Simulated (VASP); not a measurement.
# MgI2 in VASP: notebook

Runs on MgI2. Level: PBE. Tasks: single point, relaxation of cell and atoms.

Everything below comes from runs of VASP 6.6.1. Logs are shortened: lines on timing, memory, paths and dates and some standing lists are left out, and cuts for length are marked.

### Step 1. The cell of the first run

The structure is trigonal, space group P-3m1 (No. 164). The conventional cell has a = 3.707 Å, b = 3.707 Å, c = 6.005 Å, α = 90.00°, β = 90.00°, γ = 120.00°. Within 3.8 Å of Mg (site symmetry -3m) lie 6 I at 2.71 Å and 6 Mg at 3.71 Å. I (site symmetry 3m) has 3 Mg at 2.71 Å and 12 I at 3.44 to 3.95 Å within 4.0 Å.

### Step 2. Single point, PBE

File INCAR:

```
PREC = Accurate
ENCUT = 520
EDIFF = 1E-6
ISMEAR = -1
SIGMA = 0.1
LREAL = F
LASPH = T
NELM = 100
ALGO = Normal
ISIF = 2
LWAVE = F
LCHARG = F
GGA = PE
NBANDS = 15
```

File KPOINTS:

```
regular mesh
0
Gamma
  7 7 4
```

File POSCAR:

```
MgI2
1.0
    3.7073601341      0.0000000000      0.0000000000
   -1.8536800671      3.2106680571      0.0000000000
    0.0000000000      0.0000000000      6.0048326694
Mg I
1 2
Direct
    0.0000000000      0.0000000000      0.0000000000
    0.3333333333      0.6666666667      0.7239758325
    0.6666666667      0.3333333333      0.2760241675
```

Potentials or basis: VASP PAW PBE potentials, release 64 (Mg, I).

The run is started by

```bash
$ cat potpaw_PBE.64/Mg/POTCAR potpaw_PBE.64/I/POTCAR > POTCAR
$ mpirun -np 1 vasp_std > vasp.out
```

OUTCAR:

```text
PREC = Accurate
   ENCUT = 520
   EDIFF = 1E-6
   ISMEAR = -1
   LREAL = F
   LASPH = T
   NELM = 100
   ISIF = 2
   GGA = PE

 ion  position               nearest neighbor table
   1  0.000  0.000  0.000-   2 2.71   3 2.71   3 2.71   2 2.71   3 2.71   2 2.71
   2  0.333  0.667  0.724-   1 2.71   1 2.71   1 2.71   3 3.44   3 3.44   3 3.44
   3  0.667  0.333  0.276-   1 2.71   1 2.71   1 2.71   2 3.44   2 3.44   2 3.44

  LATTYP: Found a hexagonal cell.
 ALAT       =     3.7073601341
 C/A-ratio  =     1.6197057885

  Lattice vectors:

 A1 = (   3.7073601341,   0.0000000000,   0.0000000000)
 A2 = (  -1.8536800671,   3.2106680571,   0.0000000000)
 A3 = (   0.0000000000,   0.0000000000,   6.0048326694)

Analysis of symmetry for initial positions (statically):
=====================================================================
 Subroutine PRICEL returns:
 Original cell was already a primitive cell.

 Routine SETGRP: Setting up the symmetry group for a
 hexagonal supercell.

 Subroutine GETGRP returns: Found 12 space group operations
 (whereof 12 operations were pure point group operations)
 out of a pool of 24 trial point group operations.

The static configuration has the point symmetry D_3d.

Analysis of symmetry for dynamics (positions and initial velocities):
=====================================================================
 Subroutine PRICEL returns:
 Original cell was already a primitive cell.

 Routine SETGRP: Setting up the symmetry group for a
 hexagonal supercell.

 Subroutine GETGRP returns: Found 12 space group operations
 (whereof 12 operations were pure point group operations)
 out of a pool of 24 trial point group operations.

The dynamic configuration has the point symmetry D_3d.

 Subroutine INISYM returns: Found 12 space group operations
 (whereof 12 operations are pure point group operations),
 and found     1 'primitive' translations

----------------------------------------------------------------------------------------

                                     Primitive cell

  volume of cell :      71.4761

  direct lattice vectors                    reciprocal lattice vectors
     3.707360134  0.000000000  0.000000000     0.269733709  0.155730830  0.000000000
    -1.853680067  3.210668057  0.000000000     0.000000000  0.311461659  0.000000000
     0.000000000  0.000000000  6.004832669     0.000000000  0.000000000  0.166532534

  length of vectors
     3.707360134  3.707360134  6.004832669     0.311461659  0.311461659  0.166532534

  position of ions in fractional coordinates (direct lattice)
     0.000000000  0.000000000  0.000000000
     0.333333333  0.666666667  0.723975833
     0.666666667  0.333333333  0.276024167

  ion indices of the primitive-cell ions
   primitive index   ion index
                 1           1
                 2           2
                 3           3

----------------------------------------------------------------------------------------

 KPOINTS: regular mesh

Automatic generation of k-mesh.
 Grid dimensions read from file:
 generate k-points for:    7    7    4

 Generating k-lattice:

  Cartesian coordinates                     Fractional coordinates (reciprocal lattice)
     0.038533387  0.022247261  0.000000000     0.142857143  0.000000000  0.000000000
     0.000000000  0.044494523  0.000000000     0.000000000  0.142857143  0.000000000
     0.000000000  0.000000000  0.041633133     0.000000000  0.000000000  0.250000000

  Length of vectors
     0.044494523  0.044494523  0.041633133

  Shift w.r.t. Gamma in fractional coordinates (k-lattice)
     0.000000000  0.000000000  0.000000000

 Subroutine IBZKPT returns following result:
 ===========================================

 Found     28 irreducible k-points:

 Following reciprocal coordinates:
            Coordinates               Weight
  0.000000  0.000000  0.000000      1.000000
  0.142857 -0.000000  0.000000      6.000000
  0.285714 -0.000000  0.000000      6.000000
  0.428571 -0.000000  0.000000      6.000000
  0.142857  0.142857  0.000000      6.000000
  0.285714  0.142857  0.000000     12.000000
[... 16 lines left out ...]
  0.285714 -0.000000  0.500000      6.000000
  0.428571 -0.000000  0.500000      6.000000
 [... further k-points ...]
   k-points           NKPTS =     28   k-points in BZ     NKDIM =     28   number of bands    NBANDS=     15
   number of dos      NEDOS =    301   number of ions     NIONS =      3
   total plane-waves  NPLWV =  37632
   dimension x,y,z NGX =    28 NGY =   28 NGZ =   48
   dimension x,y,z NGXF=    56 NGYF=   56 NGZF=   96
   ions per type =               1   2
   NGX,Y,Z   is equivalent  to a cutoff of  12.56, 12.56, 13.29 a.u.
   NGXF,Y,Z  is equivalent  to a cutoff of  25.11, 25.11, 26.58 a.u.
 SYSTEM =  unknown system
   PREC   = accura    normal or accurate (medium, high low for compatibility)
   ISTART =      0    job   : 0-new  1-cont  2-samecut
   ICHARG =      2    charge: 1-file 2-atom 10-const
   ISPIN  =      1    spin polarized calculation?
   LNONCOLLINEAR =      F non collinear calculations
   LSORBIT =      F    spin-orbit coupling
   LASPH  =      T    aspherical Exc in radial PAW
   ENCUT  =  520.0 eV  38.22 Ry    6.18 a.u.   6.89  6.89 11.17*2*pi/ulx,y,z
   NELM   =    100;   NELMIN=  2; NELMDL= -5     # of ELM steps
   EDIFF  = 0.1E-05   stopping-criterion for ELM
   LREAL  =      F    real-space projection
[... 7 lines left out ...]
   TEBEG  =    0.0;   TEEND  =   0.0 temperature during run
   PSTRESS=    0.0 pullay stress
   NELECT =      16.0000    total number of electrons
   NUPDOWN=      -1.0000    fix difference up-down
   EMIN   =  10.00;   EMAX   =-10.00  energy-range for DOS
   EFERMI =   0.00;   METHOD = LEGACY
   ISMEAR =    -1;   SIGMA  =   0.10  broadening in eV -4-tet -1-fermi 0-gaus
   EFERMI_NEDOS =   21; number of points for ismear=-14 and -15
   IALGO  =     38    algorithm
   IMIX   =      4    mixing-type and parameters
     AMIX     =   0.40;   BMIX     =  1.00
     AMIX_MAG =   1.60;   BMIX_MAG =  1.00
  volume/ion in A,a.u.               =      23.83       160.78
  Fermi-wavevector in a.u.,A,eV,Ry     =   0.994018  1.878423 13.443546  0.988073
  Thomas-Fermi vector in A             =   2.125941
   LORBIT       =      0    0 simple, 1 ext, 2 COOP (PROOUT), +10 PAW based schemes
   GGA     = PE    functional components
   LHFCALC =     F    Hartree Fock is set to
   AEXX    =    0.0000 exact exchange contribution
   IVDW    =     0    specifies the selected vdW correction
   LEPSILON=     F    determine dielectric tensor
   LRPA    =     F    only Hartree local field effects (RPA)
 non-spin polarized calculation
  energy-cutoff  :      520.00
  volume of cell :       71.48
 maximum number of plane-waves:      1944
   NGX = 13   NGY = 13   NGZ = 23

 number of electron      15.9999998 magnetization

 Free energy of the ion-electron system (eV)
  ---------------------------------------------------
  ext. energy  EPLUGINS =         0.00000000
  ---------------------------------------------------
  free energy    TOTEN  =        -6.22950772 eV

  energy without entropy =       -6.22950760  energy(sigma->0) =       -6.22950766

 E-fermi :   8.2172     XC(G=0):  -9.8943

 val. band max:        6.8243882090   @ k =   0.0000   0.0000   0.0000
 cond. band min:       9.6529259977   @ k =   0.2857   0.2857   0.0000
 fundamental gap:      2.8285377886
 Fermi energy:         8.2172253515

 k-point     1 :       0.0000    0.0000    0.0000
  band No.  band energies     occupation
      1      -7.5622      2.00000
      2      -5.8614      2.00000
      3       0.5700      2.00000
      4       5.8496      2.00000
      5       5.8496      2.00000
      6       6.7026      2.00000
      7       6.7026      2.00000
      8       6.8244      2.00000
      9      11.4091      0.00000
     10      11.6915      0.00000
     11      13.3250      0.00000
     12      13.7396      0.00000
     13      13.7396      0.00000
     14      14.8089      0.00000
     15      14.8089      0.00000

 k-point     2 :       0.1429   -0.0000    0.0000
  band No.  band energies     occupation
      1      -7.3570      2.00000
      2      -5.7409      2.00000
      3       0.8261      2.00000
      4       4.5251      2.00000
      5       5.4303      2.00000
      6       5.5603      2.00000
      7       6.6225      2.00000
      8       6.6663      2.00000
      9      11.8976      0.00000
     10      12.4606      0.00000
     11      12.9056      0.00000
     12      13.7199      0.00000
     13      14.0016      0.00000
     14      14.3326      0.00000
     15      14.9340      0.00000

 k-point     3 :       0.2857   -0.0000    0.0000
  band No.  band energies     occupation
      1      -6.7978      2.00000
      2      -5.4819      2.00000
      3       1.5528      2.00000
      4       2.5531      2.00000
      5       3.7098      2.00000
      6       4.7698      2.00000
      7       5.9062      2.00000
      8       6.2895      2.00000
      9      10.7259      0.00000
     10      12.0039      0.00000
     11      12.2889      0.00000
     12      13.5202      0.00000
     13      14.2980      0.00000
     14      15.7962      0.00000
     15      15.9709      0.00000
[... 343 lines left out ...]
 k-point    23 :       0.2857   -0.0000    0.5000
  band No.  band energies     occupation
      1      -6.3357      2.00000
      2      -6.1051      2.00000
      3       2.1383      2.00000
      4       2.4536      2.00000
      5       4.4161      2.00000
      6       4.8787      2.00000
      7       5.3231      2.00000
      8       5.5192      2.00000
      9      10.6901      0.00000
     10      11.3589      0.00000
     11      12.7550      0.00000
     12      13.2198      0.00000
     13      14.9055      0.00000
     14      16.3157      0.00000
     15      16.6343      0.00000

 k-point    24 :       0.4286   -0.0000    0.5000
  band No.  band energies     occupation
      1      -5.8494      2.00000
      2      -5.6761      2.00000
      3       1.0863      2.00000
      4       1.2523      2.00000
      5       4.7474      2.00000
      6       4.9476      2.00000
      7       4.9825      2.00000
      8       5.1633      2.00000
      9      10.2559      0.00000
     10      10.8853      0.00000
     11      11.4238      0.00000
     12      11.8751      0.00000
     13      15.1293      0.00000
     14      16.4044      0.00000
     15      16.4484      0.00000

 [... further k-points ...]

------------------------ aborting loop because EDIFF is reached ----------------------------------------

  FORCE on cell =-STRESS in cart. coord.  units (eV):
  Direction    XX          YY          ZZ          XY          YZ          ZX
  --------------------------------------------------------------------------------------
  -------------------------------------------------------------------------------------
  Total        8.9020510      8.9020510      8.9049370     -0.0000000      0.0000000      0.0000000
  in kB      199.5444099    199.5444099    199.6091018     -0.0000000      0.0000000      0.0000000
  external PRESSURE =     199.5659739 kB  Pullay stress =       0.0000000 kB

 VOLUME and BASIS-vectors are now :
 -----------------------------------------------------------------------------
  energy-cutoff  :      520.00
  volume of cell :       71.48
      direct lattice vectors                 reciprocal lattice vectors
     3.707360134  0.000000000  0.000000000     0.269733709  0.155730830  0.000000000
    -1.853680067  3.210668057  0.000000000     0.000000000  0.311461659  0.000000000
     0.000000000  0.000000000  6.004832669     0.000000000  0.000000000  0.166532534

 POSITION                                       TOTAL-FORCE (eV/Angst)
 -----------------------------------------------------------------------------------
      0.00000      0.00000      0.00000         0.000000      0.000000      0.000000
     -0.00000      2.14045      4.34735        -0.000000      0.000000      0.000546
      1.85368      1.07022      1.65748         0.000000     -0.000000     -0.000546
 -----------------------------------------------------------------------------------
    total drift:                                0.000000     -0.000000     -0.000000

  FREE ENERGIE OF THE ION-ELECTRON SYSTEM (eV)
  ---------------------------------------------------
  free  energy   TOTEN  =        -6.2295077232 eV

  energy  without entropy=       -6.2295075986  energy(sigma->0) =       -6.22950766
```

It took 32 s on 1 thread of Intel Xeon 8481C, shared host; peak memory 0.2 GiB.

Results:

| Property | Result |
| --- | --- |
| Free energy | -6.2295 eV |
| Pressure | 20.0 GPa |
| Band gap on the k mesh | 2.83 eV (least direct gap 4.03 eV) |

Caveat: the cell stands under pressure; spin-orbit coupling is left out, which moves the levels of the heavy elements. A hybrid or GW would open this gap; PBE tends to underestimate it.

### Step 3. Relaxation of cell and atoms, PBE, target pressure 20 GPa, at which the enthalpy is minimised

This run uses another cell than the first one, of 34.83 Å³/atom.

File INCAR:

```
SYSTEM = MgI2
ALGO = Normal ; EDIFF = 1E-7
EDIFFG = -0.03 ; ENCUT = 600
GGA = PE ; IBRION = 2
ISIF = 3 ; ISMEAR = -1
LASPH = .TRUE. ; LCHARG = .FALSE.
LREAL = .FALSE. ; LWAVE = .FALSE.
NELM = 80 ; NSW = 60
PREC = Accurate ; PSTRESS = 200.0
SIGMA = 0.1
```

File KPOINTS:

```
k-points
0
G
  7 7 4
  0 0 0
```

File POSCAR:

```
MgI2
1.0
    4.1801300000      0.0000000000      0.0000000000
   -2.0900650000      3.6200990000      0.0000000000
    0.0000000000      0.0000000000      6.9056620000
Mg I
1 2
Direct
    0.0000000000      0.0000000000      0.0000000000
    0.3333000000      0.6667000000      0.7576300000
    0.6667000000      0.3333000000      0.2423700000
```

Potentials or basis: VASP PAW PBE potentials, release 64 (Mg, I).

The run is started by

```bash
$ cat potpaw_PBE.64/Mg/POTCAR potpaw_PBE.64/I/POTCAR > POTCAR
$ mpirun -np 1 vasp_std > vasp.out
```

OUTCAR:

```text
SYSTEM = MgI2
   EDIFF = 1E-7
   EDIFFG = -0.03
   ENCUT = 600
   GGA = PE
   IBRION = 2
   ISIF = 3
   ISMEAR = -1
   LASPH = .TRUE.
   LREAL = .FALSE.
   NELM = 80
   NSW = 60
   PREC = Accurate
   PSTRESS = 200.0

 ion  position               nearest neighbor table
   1  0.000  0.000  0.000-   2 2.94   3 2.94   3 2.94   2 2.94   3 2.94   2 2.94
   2  0.333  0.667  0.758-   1 2.94   1 2.94   1 2.94
   3  0.667  0.333  0.242-   1 2.94   1 2.94   1 2.94

  LATTYP: Found a hexagonal cell.
 ALAT       =     4.1801300000
 C/A-ratio  =     1.6520208702

  Lattice vectors:

 A1 = (   4.1801300000,   0.0000000000,   0.0000000000)
 A2 = (  -2.0900650000,   3.6200990000,   0.0000000000)
 A3 = (   0.0000000000,   0.0000000000,   6.9056620000)

Analysis of symmetry for initial positions (statically):
=====================================================================
[... 182 lines left out ...]
 Fermi energy:         3.9077922432
[... 1199 lines left out ...]
      1      -6.4493      2.00000
      2      -5.4252      2.00000
      3       1.8330      2.00000
      4       3.2002      2.00000
      5       3.8398      2.00000
      6       5.3038      2.00000
      7       6.0094      2.00000
      8       6.4192      2.00000
      9      10.7583      0.00000
     10      11.8407      0.00000
     11      12.8286      0.00000
     12      14.6435      0.00000

 [... further k-points ...]

[... ionic steps 4 to 10 ...]

--------------------------------------- Ionic step       11  -------------------------------------------

 number of electron      16.0000001 magnetization

------------------------ aborting loop because EDIFF is reached ----------------------------------------
[... 73 lines left out ...]
--------------------------------------- Ionic step       13  -------------------------------------------

 number of electron      16.0000000 magnetization

 Free energy of the ion-electron system (eV)
  ---------------------------------------------------
  ext. energy  EPLUGINS =         0.00000000
  ---------------------------------------------------
  free energy    TOTEN  =        -6.22507536 eV

  energy without entropy =       -6.22507523  energy(sigma->0) =       -6.22507529

 E-fermi :   8.2248     XC(G=0):  -9.8970

 val. band max:        6.8319206987   @ k =   0.0000   0.0000   0.0000
 cond. band min:       9.6589794691   @ k =  -0.2857  -0.4286   0.0000
 fundamental gap:      2.8270587704
 Fermi energy:         8.2248332612
[... 394 lines left out ...]
  energy  without entropy=       -6.2250752310  energy(sigma->0) =       -6.22507529

  enthalpy is  TOTEN    =         2.6919898603 eV   P V=        8.9170652172

 reached required accuracy - stopping structural energy minimisation
```

OSZICAR:

```text
N       E                     dE             d eps       ncg     rms          rms(c)
DAV:   1     0.877644523167E+02    0.87764E+02   -0.64466E+03  1440   0.118E+03
DAV:   2    -0.805321871757E+00   -0.88570E+02   -0.81883E+02  2000   0.163E+02
DAV:   3    -0.772515166222E+01   -0.69198E+01   -0.68836E+01  1796   0.532E+01
[... 139 lines left out ...]
DAV:   2    -0.622522215927E+01    0.25430E-03   -0.67343E-04  1644   0.196E-01    0.510E-02
DAV:   3    -0.622507363241E+01    0.14853E-03   -0.29235E-04  1744   0.109E-01    0.140E-02
DAV:   4    -0.622507517363E+01   -0.15412E-05   -0.26181E-05  1656   0.325E-02    0.754E-03
DAV:   5    -0.622507528611E+01   -0.11248E-06   -0.31870E-07  1648   0.471E-03    0.424E-03
DAV:   6    -0.622507535697E+01   -0.70853E-07   -0.13400E-07   956   0.346E-03
  13 F= 0.26919899E+01 E0= 0.26919899E+01  d E =-.123882E-02
```

Run time: 16 min. Hardware: 1 thread of Intel Xeon 8481C, shared host; peak memory 0.34 GiB.

Results:

```yaml
Free_energy: -6.2251 eV
Relaxed_volume: 23.81 Å³/atom
Relaxed_cell: a = 3.706 Å, b = 3.706 Å, c = 6.005 Å, α = 90.00°, β = 90.00°, γ = 120.00°
Space_group_after_relaxing_to_0.1_Å: P-3m1 (No. 164)
Energy_change_on_relaxing_the_run_minimises_the_enthalpy: +494.1 meV/atom
Ionic_steps: 13
Pressure_after_relaxing: 20.0 GPa
Band_gap_on_the_k_mesh: 2.83 eV (least direct gap 4.03 eV)
```

Forces on the atoms (eV/Å):
```
Mg   0.000  0.000  0.000
I    0.001  0.000  0.003
I   -0.001  0.000 -0.003
```

The path:
| step | energy change (eV) | largest force (eV/Å) | pressure (GPa) | volume (Å³) |
| --- | --- | --- | --- | --- |
| 1 | 0.0000 | 0.0610 | 0.60 | 104.50 |
| 2 | 8.2167 | 7.8623 | 91.50 | 52.81 |
| 3 | 1.1674 | 1.9399 | 17.37 | 78.06 |
| 4 | 1.3321 | 2.1227 | 19.17 | 76.61 |
| 5 | 1.4047 | 2.2012 | 19.96 | 76.02 |
| 6 | 1.3888 | 1.3227 | 20.06 | 73.45 |
| 7 | 1.7188 | 0.3154 | 22.08 | 69.71 |
| 8 | 1.5826 | 0.1807 | 21.29 | 70.68 |
| 9 | 1.6006 | 0.1094 | 21.39 | 70.53 |
| 10 | 1.3116 | 0.1150 | 17.85 | 72.89 |
| 11 | 1.4753 | 0.0132 | 19.87 | 71.50 |
| 12 | 1.4792 | 0.0038 | 19.95 | 71.46 |
| 13 | 1.4824 | 0.0028 | 20.01 | 71.43 |

Final structure:
```yaml
crystal:
  lattice:
    - [3.70628, 0.00011, 0.00005]
    - [-1.85304, 3.20978, -0.00005]
    - [0.00008, -0.00004, 6.00456]
  atoms:
    - { symbol: Mg, position: [0.00000, 0.00000, 0.00000] }
    - { symbol: I, position: [0.33332, 0.66668, 0.72392] }
    - { symbol: I, position: [0.66668, 0.33332, 0.27608] }
```

Caveat: the cell is relaxed towards a set pressure, so the run minimises the enthalpy, not the energy; the volume moved by over 15 % at a fixed basis, so the end points are rough; spin-orbit coupling is left out, which moves the levels of the heavy elements. A k mesh can miss the band edges.
